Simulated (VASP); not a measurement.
# InAs in VASP: further runs, part 2 of 2

VASP 6.6.1. Earlier steps stand in the parts before.

## (4) Relaxation of cell and atoms, HSE06

File POSCAR:

```
InAs
1.0
    0.0000000000      3.0180000000      3.0180000000
    3.0180000000      0.0000000000      3.0180000000
    3.0180000000      3.0180000000      0.0000000000
In As
1 1
Direct
    0.0000000000      0.0000000000      0.0000000000
    0.7500000000      0.7500000000      0.7500000000
```

File INCAR.step1:

```
SYSTEM = InAs
PREC = Accurate
ENCUT = 600
EDIFF = 1E-5
ISMEAR = -1
SIGMA = 0.05
LREAL = .FALSE.
LASPH = .TRUE.
NELM = 60
ALGO = Normal
LWAVE = .TRUE.
LCHARG = .FALSE.
GGA = PE
NBANDS = 16
```

File INCAR.step2:

```
SYSTEM = InAs
PREC = Accurate
ENCUT = 600
EDIFF = 1E-6
ISMEAR = -1
SIGMA = 0.05
LREAL = .FALSE.
LASPH = .TRUE.
NELM = 60
ALGO = Normal
ISIF = 3
LWAVE = .FALSE.
LCHARG = .FALSE.
GGA = PE
LHFCALC = .TRUE.
HFSCREEN = 0.2079
PRECFOCK = Normal
IBRION = 2
NSW = 60
EDIFFG = -0.01
ISTART = 1
```

File KPOINTS:

```
regular mesh
0
G
  4 4 4
  0 0 0
```

Potentials or basis: VASP PAW PBE potentials, release 64 (In_d, As).

Started as:

```sh
> cat potpaw_PBE.64/In_d/POTCAR potpaw_PBE.64/As/POTCAR > POTCAR
> cp INCAR.step1 INCAR
> mpirun -np 1 vasp_std > vasp.out
> cp INCAR.step2 INCAR
> mpirun -np 1 vasp_std > vasp.out
```

OUTCAR:

```text
SYSTEM = InAs
   PREC = Accurate
   ENCUT = 600
   EDIFF = 1E-6
   ISMEAR = -1
   LREAL = .FALSE.
   LASPH = .TRUE.
   NELM = 60
   ISIF = 3
   GGA = PE
   LHFCALC = .TRUE.
   HFSCREEN = 0.2079
   PRECFOCK = Normal
   IBRION = 2
   NSW = 60
   EDIFFG = -0.01
   ISTART = 1

 ion  position               nearest neighbor table
   1  0.000  0.000  0.000-   2 2.61   2 2.61   2 2.61   2 2.61
   2  0.750  0.750  0.750-   1 2.61   1 2.61   1 2.61   1 2.61

  LATTYP: Found a face centered cubic cell.
 ALAT       =     6.0360000000

  Lattice vectors:

 A1 = (   0.0000000000,   3.0180000000,   3.0180000000)
 A2 = (   3.0180000000,   0.0000000000,   3.0180000000)
 A3 = (   3.0180000000,   3.0180000000,   0.0000000000)

Analysis of symmetry for initial positions (statically):
=====================================================================
 Subroutine PRICEL returns:
 Original cell was already a primitive cell.

 Routine SETGRP: Setting up the symmetry group for a
 face centered cubic supercell.

 Subroutine GETGRP returns: Found 24 space group operations
 (whereof 24 operations were pure point group operations)
 out of a pool of 48 trial point group operations.

The static configuration has the point symmetry T_d .

Analysis of symmetry for dynamics (positions and initial velocities):
=====================================================================
 Subroutine PRICEL returns:
[... 145 lines left out ...]
  ext. energy  EPLUGINS =         0.00000000
  ---------------------------------------------------
  free energy    TOTEN  =        -9.09707798 eV

  energy without entropy =       -9.09699522  energy(sigma->0) =       -9.09703660

 E-fermi :   4.5026     XC(G=0):  -7.5836

 val. band max:        4.1677905300   @ k =   0.0000   0.0000   0.0000
 cond. band min:       4.7822627525   @ k =   0.0000   0.0000   0.0000
 fundamental gap:      0.6144722225
 Fermi energy:         4.5025539026

 k-point     1 :       0.0000    0.0000    0.0000
  band No.  band energies     occupation
      1     -11.9901      2.00000
      2     -11.9901      2.00000
      3     -11.9901      2.00000
      4     -11.8551      2.00000
      5     -11.8551      2.00000
      6      -8.8788      2.00000
      7       4.1678      1.99753
      8       4.1678      1.99753
      9       4.1678      1.99753
     10       4.7823      0.00741
     11       8.8449      0.00000
     12       8.8449      0.00000
     13       8.8449      0.00000
[... 217 lines left out ...]
--------------------------------------- Ionic step        4  -------------------------------------------

 number of electron      18.0000002 magnetization

 Free energy of the ion-electron system (eV)
  ---------------------------------------------------
  ext. energy  EPLUGINS =         0.00000000
  ---------------------------------------------------
  free energy    TOTEN  =        -9.11093642 eV

  energy without entropy =       -9.11046199  energy(sigma->0) =       -9.11069921

 E-fermi :   4.0560     XC(G=0):  -7.4634

 val. band max:        3.8264129985   @ k =   0.0000   0.0000   0.0000
 cond. band min:       4.2296089795   @ k =   0.0000   0.0000   0.0000
 fundamental gap:      0.4031959810
 Fermi energy:         4.0559892102

 k-point     1 :       0.0000    0.0000    0.0000
  band No.  band energies     occupation
      1     -12.2761      2.00000
      2     -12.2761      2.00000
      3     -12.2761      2.00000
      4     -12.1555      2.00000
      5     -12.1555      2.00000
      6      -8.9853      2.00000
      7       3.8264      1.97993
      8       3.8264      1.97993
      9       3.8264      1.97993
     10       4.2296      0.06022
     11       8.4786      0.00000
     12       8.4786      0.00000
     13       8.4786      0.00000
[... 139 lines left out ...]
  FREE ENERGIE OF THE ION-ELECTRON SYSTEM (eV)
  ---------------------------------------------------
  free  energy   TOTEN  =        -9.1109364208 eV

  energy  without entropy=       -9.1104619910  energy(sigma->0) =       -9.11069921

 reached required accuracy - stopping structural energy minimisation
```

Run time: 35 min. Hardware: 1 thread of Intel Xeon Platinum 8259CL at 2.50GHz (Skylake/Cascade Lake), shared host; peak memory 0.34 GiB.

Results:

* Free energy: -9.1109 eV
* Relaxed volume: 28.46 Å³/atom
* Relaxed cell: a = 4.318 Å, b = 4.318 Å, c = 4.318 Å, α = 60.00°, β = 60.00°, γ = 60.00°
* Space group after relaxing (to 0.1 Å): F-43m (No. 216)
* Energy gained by relaxing: 6.9 meV/atom
* Ionic steps: 4
* Pressure after relaxing: 0.0 GPa
* Band gap on the k mesh: 0.40 eV

The path:
```
step  energy change (eV)  largest force (eV/Å)  pressure (GPa)  volume (Å³)
   1              0.0000                0.0000            2.26        54.98
   2             -0.0100                0.0000           -1.04        58.12
   3             -0.0139                0.0000           -0.08        57.00
   4             -0.0139                0.0000            0.03        56.93
```

Final structure:
```
In As
1.0
     0.00000    3.05326    3.05326
     3.05326    0.00000    3.05326
     3.05326    3.05326    0.00000
In As
1 1
Direct
  0.00000 0.00000 0.00000
  0.75000 0.75000 0.75000
```

Caveat: the k points lie up to 0.45 Å⁻¹ apart in the final cell; the PAW data sets were made with another functional, which shifts forces and pressure a little; spin-orbit coupling is left out, which moves the levels of the heavy elements. Zero-point motion and thermal expansion aren't in these numbers.

## (5) Single point, PBE (atoms moved at random)

File INCAR:

```
SYSTEM = InAs
ALGO = Normal ; EDIFF = 1E-7
ENCUT = 450 ; ISIF = 2
ISMEAR = 0 ; LASPH = .True.
LCHARG = .False. ; LREAL = .False.
LWAVE = .False. ; NELM = 100
PREC = Accurate ; SIGMA = 0.02
```

File KPOINTS:

```
k-points
0
Gamma
  7 7 7
```

File POSCAR:

```
InAs
1.0
    0.0000000000      3.0180000000      3.0180000000
    3.0180000000      0.0000000000      3.0180000000
    3.0180000000      3.0180000000      0.0000000000
In As
1 1
Direct
    0.0015880000     -0.0003590000      0.0009890000
    0.7473860000      0.7520600000      0.7494470000
```

Started as:

```sh
> cat potpaw_PBE.64/In_d/POTCAR potpaw_PBE.64/As/POTCAR > POTCAR
> mpirun -np 1 vasp_std > vasp.out
```

It took 2.2 min on 1 thread of Intel Xeon Platinum 8488C (Sapphire Rapids), shared host; peak memory 0.26 GiB.

It converged, with:

```yaml
Free_energy: -7.6558 eV
Pressure: 4.4 GPa
Largest_force: 0.141 eV/Å
```

Forces on the atoms (eV/Å):
```
In   0.024 -0.132 -0.043
As  -0.024  0.132  0.043
```

Stress tensor (GPa, compression positive):
```
 4.41 -0.15 -0.48
-0.15  4.43  0.08
-0.48  0.08  4.42
```

Levels at points of the mesh, in eV from the Fermi level:
```
           k point  band 7  band 8  band 9  band 10  band 11  band 12
(0.00, 0.00, 0.00)   -0.19   -0.06   -0.01     0.01     3.87     3.89
```

Caveat: the cell differs from its parent crystal (atoms moved at random); the cell stands under pressure; spin-orbit coupling is left out, which moves the levels of the heavy elements.

## (6) Single point, PBE (atoms moved at random)

INCAR: that of step 5 with these lines changed.

```diff
@@ -2,3 +2,3 @@
 ALGO = Normal ; EDIFF = 1E-7
-ENCUT = 450 ; ISIF = 2
+ENCUT = 520 ; ISIF = 2
 ISMEAR = 0 ; LASPH = .True.
```

KPOINTS is that of step 5.

POSCAR is that of step 5.

Potentials or basis: VASP PAW PBE potentials, release 64 (In_d, As).

Started as:

```sh
> cat potpaw_PBE.64/In_d/POTCAR potpaw_PBE.64/As/POTCAR > POTCAR
> mpirun -np 1 vasp_std > vasp.out
```

Wall time 1.9 min (1 thread of Intel Xeon Platinum 8259CL at 2.50GHz (Skylake/Cascade Lake), shared host); peak memory 0.27 GiB.

Results (log left out):

```yaml
Free_energy: -7.6555 eV
Pressure: 4.4 GPa
Largest_force: 0.141 eV/Å
Band_gap_on_the_k_mesh: 0.03 eV
```

Forces on the atoms (eV/Å):
```
In   0.024 -0.132 -0.043
As  -0.024  0.132  0.043
```

Stress tensor (GPa, compression positive):
```
 4.39 -0.15 -0.48
-0.15  4.40  0.08
-0.48  0.08  4.39
```

Levels at points of the mesh, in eV from the valence-band top:
```tsv
k point	band 7	band 8	band 9	band 10	band 11	band 12
(0.00, 0.00, 0.00)	-0.17	-0.04	0.00	0.03	3.88	3.90
```

Caveat: the cell differs from its parent crystal (atoms moved at random); the cell stands under pressure; spin-orbit coupling is left out, which moves the levels of the heavy elements.

## (7) Summary

```csv
task,level,potentials or basis,spin,cell,k mesh,cutoff (eV),smearing,dipole correction,grid for exact exchange (PRECFOCK),share of exact exchange,screening parameter,gap on the mesh (eV),pressure (GPa),relaxed volume (Å³/atom),largest force (eV/Å)
relaxation of cell and atoms,revPBE+D4,"VASP PAW PBE potentials, release 64 (In_d, As)",off,"relaxed, atomic positions A",8 × 8 × 8,600,fermi-dirac 0.05 eV,no,-,-,-,none,0.0,28.46,-
single point,LDA,"VASP PAW LDA potentials, release 64 (In_d, As)","non-collinear, zero start, SOC","as given, atomic positions A",6 × 6 × 6,520,fermi-dirac 0.05 eV,no,-,-,-,-,-0.1,-,-
relaxation of cell and atoms,HSE06,"VASP PAW PBE potentials, release 64 (In_d, As)",off,"relaxed, atomic positions A",4 × 4 × 4,600,fermi-dirac 0.05 eV,no,Normal,0.25,0.2079 1/Å,0.40,0.0,28.46,-
single point,PBE,"VASP PAW PBE potentials, release 64 (In_d, As)",off,"as given, atomic positions B",7 × 7 × 7,450,gaussian 0.02 eV,-,-,-,-,-,4.4,-,0.14
single point,PBE,"VASP PAW PBE potentials, release 64 (In_d, As)",off,"as given, atomic positions B",7 × 7 × 7,520,gaussian 0.02 eV,-,-,-,-,0.03,4.4,-,0.14
```

Caveats: some runs use coarse meshes; spin-orbit coupling is left out, which moves the levels of the heavy elements (at least some runs); the PAW data sets were made with another functional, which shifts forces and pressure a little (at least some runs); the cell stands under pressure (at least some runs); semilocal functionals underestimate gaps, so a narrow gap can read as zero (at least some runs).

Absolute energies hang on the potentials; compare differences alone.
